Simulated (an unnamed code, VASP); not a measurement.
Two plane-wave programs on TiSi2

File INCAR:

```
PREC = Accurate
ENCUT = 520
EDIFF = 1E-6
ISMEAR = -1
SIGMA = 0.05
LREAL = False
LASPH = True
NELM = 100
ALGO = Normal
ISIF = 2
LWAVE = False
LCHARG = False
NBANDS = 29
```

File KPOINTS:

```
Automatic mesh
0
Gamma
  8 8 8
```

POSCAR

```
TiSi2
1.0
    1.7997237164     -6.8918501234      0.0000000000
    1.7997237164      6.8918501234      0.0000000000
    0.0000000000      0.0000000000      3.6350970940
Ti Si
2 4
Direct
    0.1031180800      0.8968819200      0.2500000000
    0.8968819200      0.1031180800      0.7500000000
    0.7503148200      0.2496851800      0.2500000000
    0.2496851800      0.7503148200      0.7500000000
    0.4417485500      0.5582514500      0.2500000000
    0.5582514500      0.4417485500      0.7500000000
```

input.yaml

```yaml
crystal:
  lattice:
    - [1.7997237164, -6.8918501234, 0.0]
    - [1.7997237164, 6.8918501234, 0.0]
    - [0.0, 0.0, 3.635097094]
  atoms:
    - { symbol: Ti, position: [0.10311808, 0.89688192, 0.25] }
    - { symbol: Ti, position: [0.89688192, 0.10311808, 0.75] }
    - { symbol: Si, position: [0.75031482, 0.24968518, 0.25] }
    - { symbol: Si, position: [0.24968518, 0.75031482, 0.75] }
    - { symbol: Si, position: [0.44174855, 0.55825145, 0.25] }
    - { symbol: Si, position: [0.55825145, 0.44174855, 0.75] }
hamiltonian:
  xc: lda
  pseudopotentials: { kind: paw }
kpoints:
  mp_grid: { grid: [8, 8, 8] }
scf:
  occupations: { method: fermi_dirac, width: 0.05 }
output:
  forces: true
  stress: true
  eigenvalues: true
  write_density: true
  write_potential: true
  elf: true
  volumetric_format: npy
```

Alike in both runs: task single point; functional LDA; k mesh 8 × 8 × 8; occupations fermi-dirac, width 0.05 eV; no spin polarisation.

```csv
,VASP,unnamed code
version,VASP 6.6.1,unnamed code
potentials or method,"VASP PAW LDA potentials, release 64 (Ti_sv, Si)",unnamed-code PAW
plane-wave cutoff (eV),520,420
valence electrons in the cell,40,40
```

```tsv
	VASP	unnamed code	unnamed code less VASP
gap on the k mesh at the Fermi level (eV)	none	none	-
pressure (GPa)	-12.1	-12.1	-0.07
traceless stress, the component that is largest in VASP (GPa)	1.10	1.12	+0.014
rms of the force components (eV/Å)	0.063	0.063	+0.0001
```

LDA's correlation is that of Perdew and Zunger in VASP and of Perdew and Wang (1992) in the unnamed code. Atom by atom the forces differ by 0.002 eV/Å (rms over components). A gap of «none» marks a metal or a gap that the smearing closes.

Cost of the runs:

- unnamed code: 12 s of wall time on 1 thread of an Intel Xeon at 2.3 GHz, started by `dft run input.yaml --threads 1 --pin off --max-ram 3584MiB --backend cpu --events-out ev --progress --plain --runs-dir out`.

Each run was timed once on a host shared with other jobs, which can slow it. A run may also have computed things that aren't shown. The unnamed code was a development build. These times show the scale of the cost.
